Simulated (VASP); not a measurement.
# WS2 (v_n3.pb) in VASP: single point with PBEsol+D4

Aim: the single point of WS2 (v_n3.pb) with PBEsol+D4.

Program: VASP 6.6.1. These are calculated values, not measurements. Logs are shortened: lines on timing, memory, paths and dates and some standing lists are left out, and cuts for length are marked.

## (1) The cell of the first run

The cell holds a slab with vacuum, 3 atoms: a = 3.131 Å, b = 3.131 Å, c = 25.103 Å, α = 90.00°, β = 90.00°, γ = 120.00°.

## (2) Single point, PBEsol+D4

File INCAR:

```
SYSTEM = WS2
PREC = Accurate
ENCUT = 400
EDIFF = 1E-6
ISMEAR = 0
SIGMA = 0.04
LREAL = .False.
LASPH = .True.
NELM = 120
ALGO = Normal
ISIF = 2
LWAVE = .False.
LCHARG = .False.
LDIPOL = .True.
IDIPOL = 3
DIPOL = 0.5 0.5 0.622
GGA = PS
IVDW = 13
NBANDS = 20
GGA_COMPAT = .False.
NELMDL = -8
```

File KPOINTS:

```
regular mesh
0
Gamma
  12 12 1
  0 0 0
```

File POSCAR:

```
WS2
1.0
    3.1307380294      0.0000000000      0.0000000000
   -1.5653690147      2.7112986660      0.0000000000
    0.0000000000      0.0000000000     25.1026816510
S W
2 1
Direct
    0.6666666667      0.3333333333      0.5576622005
    0.6666666667      0.3333333333      0.6859784777
    0.3333333333      0.6666666667      0.6236963731
```

Potentials or basis: VASP PAW PBE potentials, release 64 (S, W_sv).

On the command line:

```
$ cat potpaw_PBE.64/S/POTCAR potpaw_PBE.64/W_sv/POTCAR > POTCAR
$ mpirun -np 1 vasp_std > vasp.out
```

OUTCAR:

```text
SYSTEM = WS2
   PREC = Accurate
   ENCUT = 400
   EDIFF = 1E-6
   ISMEAR = 0
   LREAL = .False.
   LASPH = .True.
   NELM = 120
   ISIF = 2
   GGA = PS
   IVDW = 13
   NELMDL = -8

 ion  position               nearest neighbor table
   1  0.667  0.333  0.558-   3 2.45   3 2.45   3 2.45
   2  0.667  0.333  0.686-   3 2.39   3 2.39   3 2.39
   3  0.333  0.667  0.624-   2 2.39   2 2.39   2 2.39   1 2.45   1 2.45   1 2.45

  LATTYP: Found a hexagonal cell.
 ALAT       =     3.1307380294
 C/A-ratio  =     8.0181354733

  Lattice vectors:

 A1 = (   3.1307380294,   0.0000000000,   0.0000000000)
 A2 = (  -1.5653690147,   2.7112986660,   0.0000000000)
 A3 = (   0.0000000000,   0.0000000000,  25.1026816510)

Analysis of symmetry for initial positions (statically):
=====================================================================
 Subroutine PRICEL returns:
 Original cell was already a primitive cell.

 Routine SETGRP: Setting up the symmetry group for a
 hexagonal supercell.

 Subroutine GETGRP returns: Found  6 space group operations
 (whereof  6 operations were pure point group operations)
 out of a pool of 24 trial point group operations.

The static configuration has the point symmetry C_3v.

Analysis of symmetry for dynamics (positions and initial velocities):
=====================================================================
 Subroutine PRICEL returns:
 Original cell was already a primitive cell.

 Routine SETGRP: Setting up the symmetry group for a
 hexagonal supercell.

 Subroutine GETGRP returns: Found  6 space group operations
 (whereof  6 operations were pure point group operations)
 out of a pool of 24 trial point group operations.

The dynamic configuration has the point symmetry C_3v.

 Subroutine INISYM returns: Found  6 space group operations
 (whereof  6 operations are pure point group operations),
 and found     1 'primitive' translations

----------------------------------------------------------------------------------------

                                     Primitive cell

  volume of cell :     213.0807

  direct lattice vectors                    reciprocal lattice vectors
     3.130738029  0.000000000  0.000000000     0.319413503  0.184413472  0.000000000
    -1.565369015  2.711298666  0.000000000     0.000000000  0.368826944  0.000000000
     0.000000000  0.000000000 25.102681651     0.000000000  0.000000000  0.039836381

  length of vectors
     3.130738029  3.130738029 25.102681651     0.368826944  0.368826944  0.039836381

  position of ions in fractional coordinates (direct lattice)
     0.666666667  0.333333333  0.557662200
     0.666666667  0.333333333  0.685978478
     0.333333333  0.666666667  0.623696373

  ion indices of the primitive-cell ions
   primitive index   ion index
                 1           1
                 2           2
                 3           3

----------------------------------------------------------------------------------------

 KPOINTS: regular mesh

Automatic generation of k-mesh.
 Grid dimensions read from file:
 generate k-points for:   12   12    1

 Generating k-lattice:

  Cartesian coordinates                     Fractional coordinates (reciprocal lattice)
     0.026617792  0.015367789  0.000000000     0.083333333 -0.000000000  0.000000000
     0.000000000  0.030735579  0.000000000     0.000000000  0.083333333  0.000000000
     0.000000000  0.000000000  0.039836381     0.000000000  0.000000000  1.000000000

  Length of vectors
     0.030735579  0.030735579  0.039836381

  Shift w.r.t. Gamma in fractional coordinates (k-lattice)
     0.000000000  0.000000000  0.000000000

 Subroutine IBZKPT returns following result:
 ===========================================

 Found     19 irreducible k-points:

 Following reciprocal coordinates:
            Coordinates               Weight
  0.000000  0.000000  0.000000      1.000000
  0.083333  0.000000  0.000000      6.000000
  0.166667  0.000000  0.000000      6.000000
  0.250000  0.000000  0.000000      6.000000
  0.333333  0.000000  0.000000      6.000000
  0.416667  0.000000  0.000000      6.000000
[... 11 lines left out ...]
  0.333333  0.250000  0.000000     12.000000
  0.333333  0.333333  0.000000      2.000000
   k-points           NKPTS =     19   k-points in BZ     NKDIM =     19   number of bands    NBANDS=     20
   number of dos      NEDOS =    301   number of ions     NIONS =      3
   total plane-waves  NPLWV =  67200
   dimension x,y,z NGX =    20 NGY =   20 NGZ =  168
   dimension x,y,z NGXF=    40 NGYF=   40 NGZF=  336
   ions per type =               2   1
   NGX,Y,Z   is equivalent  to a cutoff of  10.62, 10.62, 11.13 a.u.
   NGXF,Y,Z  is equivalent  to a cutoff of  21.24, 21.24, 22.25 a.u.
 SYSTEM =  WS2
   PREC   = accura    normal or accurate (medium, high low for compatibility)
   ISTART =      0    job   : 0-new  1-cont  2-samecut
   ICHARG =      2    charge: 1-file 2-atom 10-const
   ISPIN  =      1    spin polarized calculation?
   LNONCOLLINEAR =      F non collinear calculations
   LSORBIT =      F    spin-orbit coupling
   LASPH  =      T    aspherical Exc in radial PAW
   ENCUT  =  400.0 eV  29.40 Ry    5.42 a.u.   5.11  5.11 40.94*2*pi/ulx,y,z
   NELM   =    120;   NELMIN=  2; NELMDL= -8     # of ELM steps
   EDIFF  = 0.1E-05   stopping-criterion for ELM
   LREAL  =      F    real-space projection
   EDIFFG = 0.1E-04   stopping-criterion for IOM
   NSW    =      0    number of steps for IOM
   IBRION =     -1    ionic relax: 0-MD 1-quasi-New 2-CG
   NFREE  =      0    steps in history (QN), initial steepest desc. (CG)
   ISIF   =      2    stress and relaxation
   ISYM   =      2    0-nonsym 1-usesym 2-fastsym
   POTIM  = 0.5000    time-step for ionic-motion
   TEBEG  =    0.0;   TEEND  =   0.0 temperature during run
   PSTRESS=    0.0 pullay stress
   NELECT =      26.0000    total number of electrons
   NUPDOWN=      -1.0000    fix difference up-down
   EMIN   =  10.00;   EMAX   =-10.00  energy-range for DOS
   EFERMI =   0.00;   METHOD = LEGACY
   ISMEAR =     0;   SIGMA  =   0.04  broadening in eV -4-tet -1-fermi 0-gaus
   EFERMI_NEDOS =   21; number of points for ismear=-14 and -15
   IALGO  =     38    algorithm
   IMIX   =      4    mixing-type and parameters
     AMIX     =   0.40;   BMIX     =  1.00
     AMIX_MAG =   1.60;   BMIX_MAG =  1.00
  volume/ion in A,a.u.               =      71.03       479.31
  Fermi-wavevector in a.u.,A,eV,Ry     =   0.811991  1.534440  8.970721  0.659329
  Thomas-Fermi vector in A             =   1.921452
   LORBIT       =      0    0 simple, 1 ext, 2 COOP (PROOUT), +10 PAW based schemes
   GGA     = PS    functional components
   LHFCALC =     F    Hartree Fock is set to
   AEXX    =    0.0000 exact exchange contribution
   IVDW    =    13    specifies the selected vdW correction
   LEPSILON=     F    determine dielectric tensor
   LRPA    =     F    only Hartree local field effects (RPA)
 non-spin polarized calculation
 Gauss-broadening in eV      SIGMA  =   0.04
  energy-cutoff  :      400.00
  volume of cell :      213.08
 maximum number of plane-waves:      3902
   NGX = 11   NGY = 11   NGZ = 81

 dipolmoment           0.000000      0.000000     -0.003530 electrons x Angstroem

 number of electron      26.0000003 magnetization

 dipolmoment           0.000000      0.000000      0.001862 electrons x Angstroem

 Free energy of the ion-electron system (eV)
  ---------------------------------------------------
  ext. energy  EPLUGINS =         0.00000000
  ---------------------------------------------------
  free energy    TOTEN  =       -25.18336980 eV

  energy without entropy =      -25.18336980  energy(sigma->0) =      -25.18336980

 E-fermi :  -2.1411     XC(G=0):  -3.1619

 val. band max:       -2.5434753706   @ k =   0.3333   0.3333   0.0000
 cond. band min:      -0.7178344905   @ k =   0.1667   0.1667   0.0000
 fundamental gap:      1.8256408802
 Fermi energy:        -2.1411429720

 k-point     1 :       0.0000    0.0000    0.0000
  band No.  band energies     occupation
      1     -76.4898      2.00000
      2     -40.7614      2.00000
      3     -40.5405      2.00000
      4     -40.5405      2.00000
      5     -17.3561      2.00000
      6     -15.8067      2.00000
[... 12 lines left out ...]
     19       2.8120      0.00000
     20       3.1168      0.00000

 k-point     2 :       0.0833    0.0000    0.0000
  band No.  band energies     occupation
      1     -76.4884      2.00000
      2     -40.7566      2.00000
      3     -40.5674      2.00000
      4     -40.5468      2.00000
      5     -17.2351      2.00000
      6     -15.7561      2.00000
[... 12 lines left out ...]
     19       2.9581      0.00000
     20       3.3608      0.00000

 k-point     3 :       0.1667    0.0000    0.0000
  band No.  band energies     occupation
      1     -76.4845      2.00000
      2     -40.7436      2.00000
      3     -40.6402      2.00000
      4     -40.5638      2.00000
      5     -16.8898      2.00000
      6     -15.6115      2.00000
[... 12 lines left out ...]
     19       3.3764      0.00000
     20       3.8268      0.00000

 k-point     4 :       0.2500    0.0000    0.0000
  band No.  band energies     occupation
      1     -76.4792      2.00000
      2     -40.7388      2.00000
      3     -40.7250      2.00000
      4     -40.5869      2.00000
      5     -16.3742      2.00000
      6     -15.3959      2.00000
[... 314 lines left out ...]
 k-point    18 :       0.3333    0.2500    0.0000
  band No.  band energies     occupation
      1     -76.4667      2.00000
      2     -40.8624      2.00000
      3     -40.7467      2.00000
      4     -40.6828      2.00000
      5     -14.9020      2.00000
      6     -14.6469      2.00000
[... 12 lines left out ...]
     19       5.2352      0.00000
     20       6.5992      0.00000

 k-point    19 :       0.3333    0.3333    0.0000
  band No.  band energies     occupation
      1     -76.4660      2.00000
      2     -40.8299      2.00000
      3     -40.7955      2.00000
      4     -40.6804      2.00000
      5     -14.8246      2.00000
      6     -14.5682      2.00000
[... 12 lines left out ...]
     19       4.6923      0.00000
     20       6.7868      0.00000

------------------------ aborting loop because EDIFF is reached ----------------------------------------

 vacuum level on the upper side and lower side of the slab       (xc-potential included)         0.011        -0.028

  DFT-D4 for vdW energy calculation

  Edisp (eV):   -0.52173

  FORCE on cell =-STRESS in cart. coord.  units (eV):
  Direction    XX          YY          ZZ          XY          YZ          ZX
  --------------------------------------------------------------------------------------
  -------------------------------------------------------------------------------------
  Total      -0.78532    -0.78532    -2.42930    -0.00000     0.00000     0.00000
  in kB      -5.90490    -5.90490   -18.26620    -0.00000     0.00000     0.00000
  external pressure =      -10.03 kB  Pullay stress =        0.00 kB

 VOLUME and BASIS-vectors are now :
 -----------------------------------------------------------------------------
  energy-cutoff  :      400.00
  volume of cell :      213.08
      direct lattice vectors                 reciprocal lattice vectors
     3.130738029  0.000000000  0.000000000     0.319413503  0.184413472  0.000000000
    -1.565369015  2.711298666  0.000000000     0.000000000  0.368826944  0.000000000
     0.000000000  0.000000000 25.102681651     0.000000000  0.000000000  0.039836381

 POSITION                                       TOTAL-FORCE (eV/Angst)
 -----------------------------------------------------------------------------------
      1.56537      0.90377     13.99882        -0.000000      0.000000      1.457539
      1.56537      0.90377     17.21990         0.000000      0.000000      0.003433
     -0.00000      1.80753     15.65645         0.000000     -0.000000     -1.460973
 -----------------------------------------------------------------------------------
    total drift:                                0.000000     -0.000000     -0.000200

  FREE ENERGIE OF THE ION-ELECTRON SYSTEM (eV)
  ---------------------------------------------------
  free  energy   TOTEN  =       -25.7051045985 eV

  energy  without entropy=      -25.7051045985  energy(sigma->0) =      -25.70510460

 vacuum level on the upper side and lower side of the slab         3.111         3.071
```

Wall time 41 s (1 thread of Intel Xeon 6975P-C (Granite Rapids), shared host); peak memory 0.25 GiB.

Results:

```
Free energy                : -25.7051 eV
Largest force              : 1.461 eV/Å
Band gap on the k mesh     : 1.83 eV, indirect (least direct gap 2.11 eV)
Dispersion energy per atom : -0.174 eV
```

Forces on the atoms (eV/Å):
```
S    0.000  0.000  1.458
S    0.000  0.000  0.003
W    0.000  0.000 -1.461
```

Caveat: the PAW data sets were made with another functional, which shifts forces and pressure a little; spin-orbit coupling is left out, which moves the levels of the heavy elements.
